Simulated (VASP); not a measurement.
# Ta2Si (P1) in VASP: notebook

Ta2Si is run at these levels: PBEsol; tasks: single point.

Everything below comes from runs of VASP 6.6.1. Logs are shortened: lines on timing, memory, paths and dates and some standing lists are left out, and cuts for length are marked.

## 1. The cell of the first run

The typed cell holds 6 atoms: a = 5.054 Å, b = 4.996 Å, c = 5.042 Å, α = 103.36°, β = 105.83°, γ = 120.21°.

## 2. Single point, PBEsol

INCAR reads:

```
SYSTEM = Ta2Si
PREC = Accurate ; ENCUT = 520
EDIFF = 1E-7 ; ISMEAR = 0
SIGMA = 0.1 ; LREAL = .FALSE.
LASPH = .TRUE. ; NELM = 80
ALGO = Normal ; ISIF = 2
LWAVE = .FALSE. ; LCHARG = .TRUE.
GGA = PS ; LELF = .TRUE.
LVHAR = .TRUE. ; NBANDS = 35
```

KPOINTS reads:

```
regular mesh
0
G
  1 1 1
  0 0 0
```

POSCAR reads:

```
Ta2Si
1.0
   -3.1352151937      3.0490344036      2.5335149993
    3.0934842448     -3.0435399949      2.4757331291
    3.1303686861      3.0386934872     -2.5267923988
Ta Si
4 2
Direct
    0.6550624683      0.8006492982      0.5160073376
    0.8287755016      0.3508092333      0.1609851986
    0.3803075488      0.1684540182      0.5109796438
    0.1759711353      0.6916033230      0.8411975825
    0.2697333859      0.2604811963     -0.0109546062
    0.7722034753      0.7847609141     -0.0022377297
```

Potentials or basis: VASP PAW PBE potentials, release 64 (Ta_pv, Si).

The run is started by

```console
$ cat potpaw_PBE.64/Ta_pv/POTCAR potpaw_PBE.64/Si/POTCAR > POTCAR
$ mpirun -np 1 vasp_gam > vasp.out
```

OUTCAR:

```text
SYSTEM = Ta2Si
   PREC = Accurate
   ENCUT = 520
   EDIFF = 1E-7
   ISMEAR = 0
   LREAL = .FALSE.
   LASPH = .TRUE.
   NELM = 80
   ISIF = 2
   GGA = PS

 ion  position               nearest neighbor table
   1  0.655  0.801  0.516-   6 2.37   5 2.59   5 2.62   3 2.73   3 2.81   6 2.82   4 3.07   2 3.16
                             4 3.18   3 3.18   2 3.21   2 3.28   4 3.33   4 3.45   2 3.50
   2  0.829  0.351  0.161-   5 2.48   6 2.60   6 2.60   5 2.79   4 2.84   4 2.90   4 2.96   3 3.03
                             3 3.15   1 3.16   3 3.18   1 3.21   1 3.28   1 3.50   3 3.51
   3  0.380  0.168  0.511-   5 2.61   6 2.67   6 2.69   1 2.73   5 2.73   1 2.81   2 3.03   4 3.09
                             4 3.13   2 3.15   4 3.17   2 3.18   1 3.18   4 3.51   2 3.51
   4  0.176  0.692  0.841-   5 2.52   6 2.58   5 2.65   6 2.65   2 2.84   2 2.90   2 2.96   1 3.07
                             3 3.09   3 3.13   3 3.17   1 3.18   1 3.33   1 3.45   3 3.51
   5  0.270  0.260  0.989-   6 2.46   2 2.48   4 2.52   6 2.55   1 2.59   3 2.61   1 2.62   4 2.65
                             3 2.73   2 2.79
   6  0.772  0.785  0.998-   1 2.37   5 2.46   5 2.55   4 2.58   2 2.60   2 2.60   4 2.65   3 2.67
                             3 2.69   1 2.82

  LATTYP: Found a triclinic cell.
 ALAT       =    12.2702591371
 B/A-ratio  =     0.7037560081
 C/A-ratio  =     0.8285211995
 COS(alpha) =     0.0003945865
 COS(beta)  =     0.4679344185
 COS(gamma) =     0.8795463085

  Lattice vectors:

 A1 = (  -9.2756062268,   3.0428920939,  -7.4339219878)
 A2 = (  -3.0517532959,   3.0380455862,  -7.4849812575)
 A3 = (  -9.3542216170,  -3.0338469795,   2.5778516685)

Analysis of symmetry for initial positions (statically):
=====================================================================
 Subroutine PRICEL returns:
 Original cell was already a primitive cell.

 Routine SETGRP: Setting up the symmetry group for a
 triclinic supercell.

 Subroutine GETGRP returns: Found  1 space group operations
 (whereof  1 operations were pure point group operations)
 out of a pool of  2 trial point group operations.

The static configuration has the point symmetry C_1 .

Analysis of symmetry for dynamics (positions and initial velocities):
=====================================================================
 Subroutine PRICEL returns:
 Original cell was already a primitive cell.

 Routine SETGRP: Setting up the symmetry group for a
 triclinic supercell.

 Subroutine GETGRP returns: Found  1 space group operations
 (whereof  1 operations were pure point group operations)
 out of a pool of  2 trial point group operations.

The dynamic configuration has the point symmetry C_1 .

 Subroutine INISYM returns: Found  1 space group operations
 (whereof  1 operations are pure point group operations),
 and found     1 'primitive' translations

----------------------------------------------------------------------------------------

                                     Primitive cell

  volume of cell :      94.8914

  direct lattice vectors                    reciprocal lattice vectors
    -3.135215194  3.049034404  2.533514999     0.001764119  0.164046035  0.199465520
     3.093484245 -3.043539995  2.475733129     0.162320931 -0.000092718  0.200983120
     3.130368686  3.038693487 -2.526792399     0.160809700  0.164391640  0.001159357

  length of vectors
     5.054194630  4.996202058  5.041581701     0.258264801  0.258345326  0.229968943

  position of ions in fractional coordinates (direct lattice)
     0.655062468  0.800649298  0.516007338
     0.828775502  0.350809233  0.160985199
     0.380307549  0.168454018  0.510979644
     0.175971135  0.691603323  0.841197583
     0.269733386  0.260481196  0.989045394
     0.772203475  0.784760914  0.997762270

  ion indices of the primitive-cell ions
   primitive index   ion index
                 1           1
                 2           2
                 3           3
                 4           4
                 5           5
                 6           6

----------------------------------------------------------------------------------------

 KPOINTS: regular mesh

Automatic generation of k-mesh.
 Grid dimensions read from file:
 generate k-points for:    1    1    1

 Generating k-lattice:

  Cartesian coordinates                     Fractional coordinates (reciprocal lattice)
     0.001764119  0.164046035  0.199465520     1.000000000  0.000000000 -0.000000000
     0.162320931 -0.000092718  0.200983120     0.000000000  1.000000000 -0.000000000
     0.160809700  0.164391640  0.001159357    -0.000000000  0.000000000  1.000000000

  Length of vectors
     0.258264801  0.258345326  0.229968943

  Shift w.r.t. Gamma in fractional coordinates (k-lattice)
     0.000000000  0.000000000  0.000000000

 Subroutine IBZKPT returns following result:
 ===========================================

 Found      1 irreducible k-points:

 Following reciprocal coordinates:
            Coordinates               Weight
  0.000000  0.000000  0.000000      1.000000
   k-points           NKPTS =      1   k-points in BZ     NKDIM =      1   number of bands    NBANDS=     35
   number of dos      NEDOS =    301   number of ions     NIONS =      6
   total plane-waves  NPLWV =  64000
   dimension x,y,z NGX =    40 NGY =   40 NGZ =   40
   dimension x,y,z NGXF=    80 NGYF=   80 NGZF=   80
   ions per type =               4   2
   NGX,Y,Z   is equivalent  to a cutoff of  13.16, 13.31, 13.19 a.u.
   NGXF,Y,Z  is equivalent  to a cutoff of  26.31, 26.62, 26.38 a.u.
 SYSTEM =  Ta2Si
   PREC   = accura    normal or accurate (medium, high low for compatibility)
   ISTART =      0    job   : 0-new  1-cont  2-samecut
   ICHARG =      2    charge: 1-file 2-atom 10-const
   ISPIN  =      1    spin polarized calculation?
   LNONCOLLINEAR =      F non collinear calculations
   LSORBIT =      F    spin-orbit coupling
   LASPH  =      T    aspherical Exc in radial PAW
   ENCUT  =  520.0 eV  38.22 Ry    6.18 a.u.   9.40  9.29  9.37*2*pi/ulx,y,z
   NELM   =     80;   NELMIN=  2; NELMDL= -5     # of ELM steps
   EDIFF  = 0.1E-06   stopping-criterion for ELM
   LREAL  =      F    real-space projection
   EDIFFG = 0.1E-05   stopping-criterion for IOM
   NSW    =      0    number of steps for IOM
   IBRION =     -1    ionic relax: 0-MD 1-quasi-New 2-CG
   NFREE  =      0    steps in history (QN), initial steepest desc. (CG)
   ISIF   =      2    stress and relaxation
   ISYM   =      2    0-nonsym 1-usesym 2-fastsym
   POTIM  = 0.5000    time-step for ionic-motion
   TEBEG  =    0.0;   TEEND  =   0.0 temperature during run
   PSTRESS=    0.0 pullay stress
   NELECT =      52.0000    total number of electrons
   NUPDOWN=      -1.0000    fix difference up-down
   EMIN   =  10.00;   EMAX   =-10.00  energy-range for DOS
   EFERMI =   0.00;   METHOD = LEGACY
   ISMEAR =     0;   SIGMA  =   0.10  broadening in eV -4-tet -1-fermi 0-gaus
   EFERMI_NEDOS =   21; number of points for ismear=-14 and -15
   IALGO  =     38    algorithm
   IMIX   =      4    mixing-type and parameters
     AMIX     =   0.40;   BMIX     =  1.00
     AMIX_MAG =   1.60;   BMIX_MAG =  1.00
  volume/ion in A,a.u.               =      15.82       106.73
  Fermi-wavevector in a.u.,A,eV,Ry     =   1.339678  2.531624 24.418879  1.794737
  Thomas-Fermi vector in A             =   2.468051
   LORBIT       =      0    0 simple, 1 ext, 2 COOP (PROOUT), +10 PAW based schemes
   GGA     = PS    functional components
   LHFCALC =     F    Hartree Fock is set to
   AEXX    =    0.0000 exact exchange contribution
   IVDW    =     0    specifies the selected vdW correction
   LEPSILON=     F    determine dielectric tensor
   LRPA    =     F    only Hartree local field effects (RPA)
 non-spin polarized calculation
 Gauss-broadening in eV      SIGMA  =   0.10
  energy-cutoff  :      520.00
  volume of cell :       94.89
 maximum number of plane-waves:      1291
 NGX is ok and might be reduce to    40
   NGX = 19   NGY = 19   NGZ = 19

 number of electron      52.0000000 magnetization

 Free energy of the ion-electron system (eV)
  ---------------------------------------------------
  ext. energy  EPLUGINS =         0.00000000
  ---------------------------------------------------
  free energy    TOTEN  =       -60.31086781 eV

  energy without entropy =      -60.31008922  energy(sigma->0) =      -60.31047851

 E-fermi :   8.1019     XC(G=0): -12.5688

 val. band max:        7.8788571722   @ k =   0.0000   0.0000   0.0000
 cond. band min:       8.3250064016   @ k =   0.0000   0.0000   0.0000
 fundamental gap:      0.4461492294
 Fermi energy:         8.1019317868

 k-point     1 :       0.0000    0.0000    0.0000
  band No.  band energies     occupation
      1     -27.0828      2.00000
      2     -27.0083      2.00000
      3     -26.9600      2.00000
      4     -26.8859      2.00000
      5     -26.8022      2.00000
      6     -26.7483      2.00000
[... 27 lines left out ...]
     34      11.8734      0.00000
     35      12.9796      0.00000

------------------------ aborting loop because EDIFF is reached ----------------------------------------

  FORCE on cell =-STRESS in cart. coord.  units (eV):
  Direction    XX          YY          ZZ          XY          YZ          ZX
  --------------------------------------------------------------------------------------
  -------------------------------------------------------------------------------------
  Total       -5.4203678      3.5082080     23.1944744     -2.3068004     -4.4229308      1.6645331
  in kB      -91.5193042     59.2337578    391.6232670    -38.9487891    -74.6782430     28.1045335
  external PRESSURE =     119.7792402 kB  Pullay stress =       0.0000000 kB

 VOLUME and BASIS-vectors are now :
 -----------------------------------------------------------------------------
  energy-cutoff  :      520.00
  volume of cell :       94.89
      direct lattice vectors                 reciprocal lattice vectors
    -3.135215194  3.049034404  2.533514999     0.001764119  0.164046035  0.199465520
     3.093484245 -3.043539995  2.475733129     0.162320931 -0.000092718  0.200983120
     3.130368686  3.038693487 -2.526792399     0.160809700  0.164391640  0.001159357

 POSITION                                       TOTAL-FORCE (eV/Angst)
 -----------------------------------------------------------------------------------
      2.03833      1.12849      2.33796        -1.556243     -1.901808      5.115467
     -1.00922      1.94845      2.56145        -1.393847      2.224758      0.472030
      0.92832      2.19958      0.08942         1.654536     -3.406006     -2.301654
      4.22102      0.98776      0.03252        -0.825673      1.317182     -1.149221
      3.05620      3.03505     -1.17086         1.119893     -0.602413     -0.426001
      3.12999      2.99792      1.37811         1.001335      2.368287     -1.710620
 -----------------------------------------------------------------------------------
    total drift:                                0.000017     -0.000066      0.000010

  FREE ENERGIE OF THE ION-ELECTRON SYSTEM (eV)
  ---------------------------------------------------
  free  energy   TOTEN  =       -60.3108678075 eV

  energy  without entropy=      -60.3100892216  energy(sigma->0) =      -60.31047851
```

It took 7.5 s on 1 thread of AMD EPYC 9R45 (Zen 5), shared host; peak memory 0.19 GiB.

What came out:

```
Free energy   : -60.3109 eV
Pressure      : 12.0 GPa
Largest force : 5.675 eV/Å
```

Forces on the atoms (eV/Å):
```
Ta  -1.556 -1.902  5.115
Ta  -1.394  2.225  0.472
Ta   1.655 -3.406 -2.302
Ta  -0.826  1.317 -1.149
Si   1.120 -0.602 -0.426
Si   1.001  2.368 -1.711
```

Caveat: the k points lie up to 1.62 Å⁻¹ apart, too coarse for converged energies, forces and pressures; the PAW data sets were made with another functional, which shifts forces and pressure a little; spin-orbit coupling is left out, which moves the levels of the heavy elements.

## 3. Single point, PBEsol

INCAR reads:

```
SYSTEM = Ta2Si
PREC = Accurate
ENCUT = 520
EDIFF = 1E-6
ISMEAR = 0
SIGMA = 0.1
LREAL = .FALSE.
LASPH = .TRUE.
NELM = 80
ALGO = Fast
ISIF = 2
LWAVE = .FALSE.
LCHARG = .TRUE.
GGA = PS
LELF = .TRUE.
LVHAR = .TRUE.
NBANDS = 35
```

KPOINTS reads:

```
Automatic mesh
0
G
  2 2 2
  0 0 0
```

POSCAR is that of step 2.

Potentials or basis: VASP PAW PBE potentials, release 64 (Ta_pv, Si).

The run is started by

```console
$ cat potpaw_PBE.64/Ta_pv/POTCAR potpaw_PBE.64/Si/POTCAR > POTCAR
$ mpirun -np 1 vasp_std > vasp.out
```

Run time: 24 s. Hardware: 1 thread of AMD EPYC 9R45 (Zen 5), shared host; peak memory 0.2 GiB.

The run converged. Its results:

```
Free energy            : -64.2978 eV
Pressure               : 6.3 GPa
Largest force          : 4.080 eV/Å
Band gap on the k mesh : zero (bands 26 and 27 overlap by 0.47 eV)
```

Forces in eV/Å, atoms in the order of the input:
```
Ta  -0.763 -2.905  2.762
Ta  -0.167  2.483  0.528
Ta   0.255 -1.039 -0.249
Ta  -1.794  0.200 -0.981
Si   1.088 -1.016 -0.422
Si   1.380  2.276 -1.639
```

Stress tensor (GPa, compression positive):
```
 3.55  0.06  3.08
 0.06 11.93 -4.04
 3.08 -4.04  3.43
```

Levels at points of the mesh, in eV from the Fermi level:
```
           k point  band 22  band 23  band 24  band 25  band 26  band 27  band 28  band 29  band 30  band 31
(0.00, 0.00, 0.00)    -2.38    -2.36    -1.94    -0.06     0.26     0.90     1.03     1.27     1.35     1.40
(0.50, 0.00, 0.00)    -2.12    -1.95    -1.62    -1.11    -0.73     0.24     0.75     1.70     1.84     2.24
(0.00, 0.50, 0.00)    -2.26    -1.92    -1.74    -1.30    -1.12     0.44     1.05     1.54     1.70     2.52
(0.50, 0.50, 0.00)    -2.27    -2.05    -1.53    -0.25    -0.01     0.23     0.58     0.98     1.92     2.99
(0.00, 0.00, 0.50)    -2.07    -1.75    -1.48    -0.77    -0.12     0.10     0.75     1.37     1.62     3.10
(0.50, 0.00, 0.50)    -2.13    -2.02    -1.53    -1.12    -0.72     0.41     0.51     1.75     2.04     2.40
(0.00, 0.50, 0.50)    -2.18    -2.06    -1.69    -1.26    -1.12     0.46     1.08     1.72     2.06     2.46
(0.50, 0.50, 0.50)    -1.64    -1.47    -1.15    -0.94    -0.60    -0.21    -0.02     0.78     1.20     2.27
```

Caveat: the k points lie up to 0.81 Å⁻¹ apart, too coarse for converged energies, forces and pressures; the PAW data sets were made with another functional, which shifts forces and pressure a little; spin-orbit coupling is left out, which moves the levels of the heavy elements.

The gap in the log of VASP goes by the Fermi energy; the results here count the filled bands.